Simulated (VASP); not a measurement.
# Fe in VASP: single point with PBE

Aim: the single point of Fe with PBE.

All numbers are computed with VASP 6.6.1; they aren't measurements. Logs are shortened: lines on timing, memory, paths and dates and some standing lists are left out, and cuts for length are marked.

## (1) The cell of the first run

The cell holds a slab with vacuum, 3 atoms: a = 2.452 Å, b = 2.452 Å, c = 20.004 Å, α = 90.00°, β = 90.00°, γ = 109.47°.

## (2) Single point, PBE, collinear spin, ferromagnetic start

INCAR reads:

```
  ALGO = Normal
  DIPOL = 0.5 0.5 0.500
  EDIFF = 1E-6
  ENCUT = 520
  GGA = PE
  IDIPOL = 3
  ISIF = 2
  ISMEAR = -1
  ISPIN = 2
  LASPH = True
  LCHARG = False
  LDIPOL = True
  LMAXMIX = 4
  LORBIT = 11
  LREAL = False
  LWAVE = False
  MAGMOM = 2.5 2.5 2.5
  NBANDS = 23
  NELM = 150
  PREC = Accurate
  SIGMA = 0.1
```

KPOINTS reads:

```
k-points
0
Gamma
  17 17 1
```

POSCAR reads:

```
Fe
1.0
    2.4520239157      0.0000000000      0.0000000000
   -0.8173413052      2.3117903179      0.0000000000
    0.0000000000      0.0000000000     20.0041000000
Fe
3
Direct
    0.0000000000      0.0000000000      0.3990727349
    0.5000000000      0.5000000000      0.5000000005
    0.0000000000      0.0000000000      0.6009272646
```

Potentials or basis: VASP PAW PBE potentials, release 64 (Fe).

The run is started by

```sh
$ cat potpaw_PBE.64/Fe/POTCAR > POTCAR
$ mpirun -np 1 vasp_std > vasp.out
```

OUTCAR:

```text
EDIFF = 1E-6
   ENCUT = 520
   GGA = PE
   ISIF = 2
   ISMEAR = -1
   ISPIN = 2
   LASPH = True
   LORBIT = 11
   LREAL = False
   NELM = 150
   PREC = Accurate

 ion  position               nearest neighbor table
   1  0.000  0.000  0.399-   2 2.47   2 2.47   2 2.84   2 2.84
   2  0.500  0.500  0.500-   3 2.47   3 2.47   1 2.47   1 2.47   3 2.84   3 2.84   1 2.84   1 2.84

   3  0.000  0.000  0.601-   2 2.47   2 2.47   2 2.84   2 2.84

  LATTYP: Found a base centered orthorhombic cell.
 ALAT       =     2.8313533356
 B/A-ratio  =     1.4142135624
 C/A-ratio  =     7.0652079161

  Lattice vectors:

 A1 = (   2.4520239157,   0.0000000000,   0.0000000000)
 A2 = (  -0.8173413052,   2.3117903179,   0.0000000000)
 A3 = (   0.0000000000,   0.0000000000,  20.0041000000)

Analysis of symmetry for initial positions (statically):
=====================================================================
 Subroutine PRICEL returns:
 Original cell was already a primitive cell.

 Routine SETGRP: Setting up the symmetry group for a
 base centered orthorhombic supercell.

 Subroutine GETGRP returns: Found  8 space group operations
 (whereof  8 operations were pure point group operations)
 out of a pool of  8 trial point group operations.

The static configuration has the point symmetry D_2h.

Analysis of symmetry for dynamics (positions and initial velocities):
=====================================================================
 Subroutine PRICEL returns:
 Original cell was already a primitive cell.

 Routine SETGRP: Setting up the symmetry group for a
 base centered orthorhombic supercell.

 Subroutine GETGRP returns: Found  8 space group operations
 (whereof  8 operations were pure point group operations)
 out of a pool of  8 trial point group operations.

The dynamic configuration has the point symmetry D_2h.

Analysis of structural, dynamic, and magnetic symmetry:
=====================================================================
 Subroutine PRICEL returns:
 Original cell was already a primitive cell.

 Routine SETGRP: Setting up the symmetry group for a
 base centered orthorhombic supercell.

 Subroutine GETGRP returns: Found  8 space group operations
 (whereof  8 operations were pure point group operations)
 out of a pool of  8 trial point group operations.

The overall configuration has the point symmetry D_2h.

 Subroutine INISYM returns: Found  8 space group operations
 (whereof  8 operations are pure point group operations),
 and found     1 'primitive' translations

----------------------------------------------------------------------------------------

                                     Primitive cell

  volume of cell :     113.3945

  direct lattice vectors                    reciprocal lattice vectors
     2.452023916  0.000000000  0.000000000     0.407826365  0.144188394  0.000000000
    -0.817341305  2.311790318  0.000000000     0.000000000  0.432565182  0.000000000
     0.000000000  0.000000000 20.004100000     0.000000000  0.000000000  0.049989752

  length of vectors
     2.452023916  2.452023916 20.004100000     0.432565182  0.432565182  0.049989752

  position of ions in fractional coordinates (direct lattice)
     0.000000000  0.000000000  0.399072735
     0.500000000  0.500000000  0.500000001
     0.000000000  0.000000000  0.600927265

  ion indices of the primitive-cell ions
   primitive index   ion index
                 1           1
                 2           2
                 3           3

----------------------------------------------------------------------------------------

 KPOINTS: k-points

Automatic generation of k-mesh.
 Grid dimensions read from file:
 generate k-points for:   17   17    1

 Generating k-lattice:

  Cartesian coordinates                     Fractional coordinates (reciprocal lattice)
     0.023989786  0.008481670  0.000000000     0.058823529  0.000000000  0.000000000
     0.000000000  0.025445011  0.000000000     0.000000000  0.058823529  0.000000000
     0.000000000  0.000000000  0.049989752     0.000000000  0.000000000  1.000000000

  Length of vectors
     0.025445011  0.025445011  0.049989752

  Shift w.r.t. Gamma in fractional coordinates (k-lattice)
     0.000000000  0.000000000  0.000000000

 Subroutine IBZKPT returns following result:
 ===========================================

 Found     81 irreducible k-points:

 Following reciprocal coordinates:
            Coordinates               Weight
  0.000000  0.000000  0.000000      1.000000
  0.058824  0.000000  0.000000      4.000000
  0.117647  0.000000  0.000000      4.000000
  0.176471  0.000000  0.000000      4.000000
  0.235294  0.000000  0.000000      4.000000
  0.294118  0.000000  0.000000      4.000000
[... 16 lines left out ...]
 -0.176471  0.058824  0.000000      4.000000
 -0.117647  0.058824  0.000000      4.000000
 [... further k-points ...]
   k-points           NKPTS =     81   k-points in BZ     NKDIM =     81   number of bands    NBANDS=     23
   number of dos      NEDOS =    301   number of ions     NIONS =      3
   total plane-waves  NPLWV =  48600
   dimension x,y,z NGX =    18 NGY =   18 NGZ =  150
   dimension x,y,z NGXF=    36 NGYF=   36 NGZF=  300
   ions per type =               3
   NGX,Y,Z   is equivalent  to a cutoff of  12.20, 12.20, 12.47 a.u.
   NGXF,Y,Z  is equivalent  to a cutoff of  24.41, 24.41, 24.93 a.u.
 SYSTEM =  unknown system
   PREC   = accura    normal or accurate (medium, high low for compatibility)
   ISTART =      0    job   : 0-new  1-cont  2-samecut
   ICHARG =      2    charge: 1-file 2-atom 10-const
   ISPIN  =      2    spin polarized calculation?
   LNONCOLLINEAR =      F non collinear calculations
   LSORBIT =      F    spin-orbit coupling
   LASPH  =      T    aspherical Exc in radial PAW
   ENCUT  =  520.0 eV  38.22 Ry    6.18 a.u.   4.56  4.56 37.19*2*pi/ulx,y,z
   NELM   =    150;   NELMIN=  2; NELMDL= -5     # of ELM steps
   EDIFF  = 0.1E-05   stopping-criterion for ELM
   LREAL  =      F    real-space projection
   EDIFFG = 0.1E-04   stopping-criterion for IOM
   NSW    =      0    number of steps for IOM
   IBRION =     -1    ionic relax: 0-MD 1-quasi-New 2-CG
   NFREE  =      0    steps in history (QN), initial steepest desc. (CG)
   ISIF   =      2    stress and relaxation
   ISYM   =      2    0-nonsym 1-usesym 2-fastsym
   POTIM  = 0.5000    time-step for ionic-motion
   TEBEG  =    0.0;   TEEND  =   0.0 temperature during run
   PSTRESS=    0.0 pullay stress
   NELECT =      24.0000    total number of electrons
   NUPDOWN=      -1.0000    fix difference up-down
   EMIN   =  10.00;   EMAX   =-10.00  energy-range for DOS
   EFERMI =   0.00;   METHOD = LEGACY
   ISMEAR =    -1;   SIGMA  =   0.10  broadening in eV -4-tet -1-fermi 0-gaus
   EFERMI_NEDOS =   21; number of points for ismear=-14 and -15
   IALGO  =     38    algorithm
   IMIX   =      4    mixing-type and parameters
     AMIX     =   0.40;   BMIX     =  1.00
     AMIX_MAG =   1.60;   BMIX_MAG =  1.00
  volume/ion in A,a.u.               =      37.80       255.07
  Fermi-wavevector in a.u.,A,eV,Ry     =   0.975621  1.843657 12.950523  0.951837
  Thomas-Fermi vector in A             =   2.106175
   LORBIT       =     11    0 simple, 1 ext, 2 COOP (PROOUT), +10 PAW based schemes
   GGA     = PE    functional components
   LHFCALC =     F    Hartree Fock is set to
   AEXX    =    0.0000 exact exchange contribution
   IVDW    =     0    specifies the selected vdW correction
   LEPSILON=     F    determine dielectric tensor
   LRPA    =     F    only Hartree local field effects (RPA)
 spin polarized calculation
  energy-cutoff  :      520.00
  volume of cell :      113.39
 maximum number of plane-waves:      3113
   NGX =  9   NGY =  9   NGZ = 75

 number of electron      23.9999984 magnetization       7.7171659

 dipolmoment           0.000000      0.000000     -0.000000 electrons x Angstroem

 Free energy of the ion-electron system (eV)
  ---------------------------------------------------
  ext. energy  EPLUGINS =         0.00000000
  ---------------------------------------------------
  free energy    TOTEN  =       -23.04235959 eV

  energy without entropy =      -22.93427981  energy(sigma->0) =      -22.98831970

 E-fermi :  -1.4438     XC(G=0):  -4.9499

 val. band max:       -1.4447489807   @ k =   0.3529   0.0588   0.0000
 cond. band min:      -1.4394594900   @ k =   0.4706   0.4706   0.0000
 fundamental gap:      0.0052894907
 Fermi energy:        -1.4437639198

 spin component 1

 k-point     1 :       0.0000    0.0000    0.0000
  band No.  band energies     occupation
      1      -9.2029      1.00000
      2      -7.4129      1.00000
      3      -6.4267      1.00000
      4      -4.7274      1.00000
      5      -4.3510      1.00000
      6      -4.0779      1.00000
[... 613 lines left out ...]
     22       4.4777      0.00000
     23       6.0399      0.00000

 [... further k-points ...]

 spin component 2

 k-point     1 :       0.0000    0.0000    0.0000
  band No.  band energies     occupation
      1      -8.9655      1.00000
      2      -6.9662      1.00000
      3      -5.2706      1.00000
      4      -2.7927      1.00000
      5      -2.3091      0.99983
      6      -1.8963      0.98928
[... 613 lines left out ...]
     22       4.6569      0.00000
     23       6.1820      0.00000

 [... further k-points ...]

------------------------ aborting loop because EDIFF is reached ----------------------------------------

 vacuum level on the upper side and lower side of the slab       (xc-potential included)         0.003         0.003

  FORCE on cell =-STRESS in cart. coord.  units (eV):
  Direction    XX          YY          ZZ          XY          YZ          ZX
  --------------------------------------------------------------------------------------
  -------------------------------------------------------------------------------------
  Total       -0.7735883     -0.9840014     -0.0408955     -0.2975690      0.0000000      0.0000000
  in kB      -10.9302057    -13.9031794     -0.5778222     -4.2044197      0.0000000      0.0000000
  external PRESSURE =      -8.4704025 kB  Pullay stress =       0.0000000 kB

 VOLUME and BASIS-vectors are now :
 -----------------------------------------------------------------------------
  energy-cutoff  :      520.00
  volume of cell :      113.39
      direct lattice vectors                 reciprocal lattice vectors
     2.452023916  0.000000000  0.000000000     0.407826365  0.144188394  0.000000000
    -0.817341305  2.311790318  0.000000000     0.000000000  0.432565182  0.000000000
     0.000000000  0.000000000 20.004100000     0.000000000  0.000000000  0.049989752

 POSITION                                       TOTAL-FORCE (eV/Angst)
 -----------------------------------------------------------------------------------
      0.00000      0.00000      7.98309        -0.000000     -0.000000      0.009324
      0.81734      1.15590     10.00205         0.000000      0.000000      0.000000
      0.00000      0.00000     12.02101        -0.000000      0.000000     -0.009324
 -----------------------------------------------------------------------------------
    total drift:                                0.000000     -0.000000     -0.000000

  FREE ENERGIE OF THE ION-ELECTRON SYSTEM (eV)
  ---------------------------------------------------
  free  energy   TOTEN  =       -23.0423595903 eV

  energy  without entropy=      -22.9342798137  energy(sigma->0) =      -22.98831970

 vacuum level on the upper side and lower side of the slab         3.365         3.365

 total charge

# of ion       s       p       d       tot
------------------------------------------
    1        0.475   0.396   6.212   7.083
    2        0.479   0.521   6.255   7.256
    3        0.475   0.396   6.212   7.083
--------------------------------------------------
tot          1.430   1.313  18.679  21.422

 magnetization (x)

# of ion       s       p       d       tot
------------------------------------------
    1       -0.003  -0.018   2.627   2.605
    2       -0.017  -0.054   2.478   2.407
    3       -0.003  -0.018   2.627   2.605
--------------------------------------------------
tot         -0.024  -0.090   7.731   7.618
```

Wall time 7.5 min (1 thread of Intel Xeon Platinum 8559C (Emerald Rapids), shared host); peak memory 0.44 GiB.

Results:

| Property | Result |
| --- | --- |
| Free energy | -23.0424 eV |
| Largest force | 0.009 eV/Å |
| Net moment | 7.72 μB per cell |
| Site moments | Fe +2.60, +2.41 (each value once) μB |
| Valence electrons inside the program's atomic spheres | Fe 7.08, 7.26 (each value once) |

Forces in eV/Å, atoms in the order of the input:
```
Fe   0.000  0.000  0.009
Fe   0.000  0.000  0.000
Fe   0.000  0.000 -0.009
```
